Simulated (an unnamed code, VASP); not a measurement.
**InGa3AsP: VASP beside the unnamed code**

```xyz
6
Lattice="5.3364 0.0000 0.0000 -2.6682 4.6215 0.0000 0.0000 0.0000 8.3300" Properties=species:S:1:pos:R:3 pbc="T T T"
In    0.0000    0.0000    0.0269
Ga    2.6682    0.0000    1.6757
Ga   -1.3341    2.3107    1.6757
Ga    1.3341    2.3107    1.6757
P     0.0000    0.0000    3.3023
As    0.0000    0.0000    5.4123
```

Alike in both runs: functional PBE; k mesh 6 × 6 × 2; occupations gaussian, width 0.1 eV; no spin polarisation.

The unnamed code relaxed the structure, and its values are those at the end. VASP's run is a single point on that final structure, the one shown.

```csv
,VASP,unnamed code
version,VASP 6.6.1,unnamed code
potentials or method,"VASP PAW PBE potentials, release 64 (In_d, Ga_d, P, As)","scalar-relativistic, plane waves, PAW"
plane-wave cutoff (eV),520,420
valence electrons in the cell,62,72
```

```csv
,VASP,unnamed code,unnamed code less VASP
gap on the k mesh at the Fermi level (eV),none,none,-
pressure (GPa),0.1,0.0,-0.06
rms of the force components (eV/Å),0.019,0.003,-0.0165
```

A gap of «none» marks a metal or a gap that the smearing closes. VASP's potentials hold 62 valence electrons a cell and the unnamed code's 72, so a difference there can come from the potentials and not from the codes.

The k mesh is coarse, so the values compare programs but aren't converged.

Run times:

- unnamed code: 6.1 min of wall time on 1 thread of an Intel Xeon at 2.5 GHz (Skylake/Cascade Lake), started by `dft run input.yaml --threads 1 --pin off --max-ram 2560MiB --backend cpu --events-out ev --progress --plain --runs-dir out`.

Each time is that of a single run on a shared host, so it is rough. The unnamed code's time covers its whole relaxation, of 19 steps. The unnamed code was a development build.
